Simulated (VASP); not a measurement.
A run of VASP 6.6.1 is set up as follows.

Contents of INCAR:

```
SYSTEM = Si11N16
  PREC = Accurate
  ENCUT = 520
  EDIFF = 1E-6
  ISMEAR = -1
  SIGMA = 0.01
  LREAL = .FALSE.
  LASPH = .TRUE.
  NELM = 200
  ALGO = Normal
  ISIF = 2
  LWAVE = .FALSE.
  LCHARG = .FALSE.
  ISPIN = 2
  MAGMOM = 0 0 0 0 0 0 0 0 0 0 0 0 0.05 0.08 0 0 0.02 0 0.01 0.02 0.2 0.13 0.13 0 0.07 0 0.01
  LORBIT = 11
  NUPDOWN = 1.0
  GGA = PE
  NELECT = 127.0
  NBANDS = 85
  GGA_COMPAT = .FALSE.
```

KPOINTS

```
regular mesh
0
G
  1 1 1
  0 0 0
```

File POSCAR:

```
Si11N16
1.0
    7.6633883300      0.0000000000      0.0000000000
   -3.8316941700      6.6366889800      0.0000000000
    0.0000000000      0.0000000000      5.8522780000
Si N
11 16
Direct
    0.2176536312      0.8257992828      0.3801483798
    0.4114024007      0.2352516450      0.1249865437
    0.8207257866      0.5857905970      0.1256011762
    0.1846765787      0.4178298860      0.3729829649
    0.5913662040      0.7677882775      0.3738277642
    0.7775826065      0.1730379416      0.1252396076
    0.2186891807      0.8258164601      0.8720716958
    0.5077711165      0.3927824564      0.6248361749
    0.1846204449      0.4179308400      0.8777843431
    0.5919966752      0.7678857658      0.8760571524
    0.7771634468      0.1844907911      0.6252488347
    0.3348472025      0.6763969222      0.3598950699
    0.6664769591      0.3232031826      0.1253951026
    0.9727555471      0.6498815920      0.3501147758
    0.2924062107      0.9776052516      0.1259678710
    0.6764088953      0.7095816926      0.1249703107
    0.3611818051      0.3349469904      0.3714141741
    0.0408729130      0.3166048622      0.1255347063
    0.7186805798      0.0327425318      0.3778285994
    0.3357809251      0.6764709049      0.8910340555
    0.6734472315      0.3228844996      0.6259014011
    0.9744910421      0.6481055558      0.9028962739
    0.2675874301      0.9407221009      0.6261478009
    0.6190950998      0.6673280929      0.6248896584
    0.3605056815      0.3342098758      0.8785442182
    0.0476006379      0.3303930630      0.6252317474
    0.7193070811      0.0328401709      0.8725609071
```

Potentials or basis: VASP PAW PBE potentials, release 64 (Si, N).

Run with:

```bash
$ cat potpaw_PBE.64/Si/POTCAR potpaw_PBE.64/N/POTCAR > POTCAR
$ mpirun -np 1 vasp_gam > vasp.out
```

**Question.** Predict the largest force.

**Answer.** 0.110 eV/Å.

Forces in eV/Å, atoms in the order of the input:
```
Si   0.041  0.014 -0.018
Si   0.005  0.025  0.010
Si  -0.013 -0.011  0.009
Si  -0.030 -0.013 -0.006
Si   0.023  0.003  0.015
Si   0.003 -0.003  0.001
Si   0.019  0.002  0.006
Si  -0.064 -0.073  0.053
Si  -0.033 -0.010  0.000
Si   0.012  0.010 -0.004
Si  -0.008 -0.002  0.000
N    0.000  0.015 -0.006
N   -0.013  0.029  0.002
N    0.045  0.030 -0.028
N    0.031 -0.021 -0.011
N    0.012 -0.023  0.004
N   -0.013 -0.025 -0.004
N   -0.007  0.007 -0.007
N    0.002 -0.007  0.006
N   -0.013  0.011  0.005
N    0.000  0.023 -0.017
N    0.002  0.030  0.003
N    0.027  0.011 -0.008
N   -0.019 -0.021  0.002
N    0.006  0.000 -0.007
N   -0.011  0.005  0.004
N   -0.006 -0.008 -0.004
```

Caveat: the k points lie up to 1.07 Å⁻¹ apart, too coarse for converged energies, forces and pressures; the cell carries a net charge on a neutralising background, which shifts energy and pressure; the total moment is fixed, so each spin has its own Fermi level and the state may be an excited one.

Timing: the PBE single point behind this (27 atoms in its input) took 2.1 min of wall time on one MPI rank of Intel Xeon (Emerald Rapids). The host was shared with other jobs, which can slow a run.
